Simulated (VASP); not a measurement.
A run of VASP 6.6.1 is set up as follows.

File INCAR:

```
SYSTEM = CuO
ALGO = Normal ; EDIFF = 1E-6
ENCUT = 820 ; GGA_COMPAT = .FALSE.
ISIF = 2 ; ISMEAR = -1
LASPH = .TRUE. ; LCHARG = .FALSE.
LREAL = .FALSE. ; LWAVE = .FALSE.
NBANDS = 33 ; NELM = 120
PREC = Accurate ; SIGMA = 0.05
```

Contents of KPOINTS:

```
k-points
0
G
  10 10 5
  0 0 0
```

POSCAR

```
CuO
1.0
    2.3601779360     -1.7247473506      0.0000000000
    2.3601779360      1.7247473506      0.0000000000
   -0.8662535568      0.0000000000      5.0929435705
Cu O
2 2
Direct
    0.4968000000      0.0032000000      0.5000000000
    0.0032000000      0.4968000000      0.0000000000
    0.4056000000      0.5714000000      0.7537000000
    0.5714000000      0.4056000000      0.2537000000
```

Potentials or basis: VASP PAW LDA potentials, release 64 (Cu_sv_GW, O).

Launch:

```sh
$ cat potpaw_LDA.64/Cu_sv_GW/POTCAR potpaw_LDA.64/O/POTCAR > POTCAR
$ mpirun -np 1 vasp_std > vasp.out
```

Question: What does it give for the pressure?

Answer: -12.9 GPa.

Question: Predict the band gap on the k mesh.

Answer: Zero (bands 25 and 26 overlap by 0.60 eV).

Forces on the atoms (eV/Å):
```
Cu  -0.536 -0.270  0.198
Cu  -0.536  0.270  0.198
O    0.536 -0.544 -0.198
O    0.536  0.544 -0.198
```

Caveat: the stress differs along the axes, from -16 to -9 GPa; semilocal functionals often make such compounds metallic where correlation or magnetic order opens a gap, which also shifts bond lengths. With open d or f shells a metallic result of LDA can be an artefact of self-interaction; +U or a hybrid may open a gap.

The LDA single point behind this (4 atoms in its input) took 6.7 min of wall time on one MPI rank of Intel Xeon Platinum 8259CL (Skylake/Cascade Lake). The host was shared, so the time is rough.
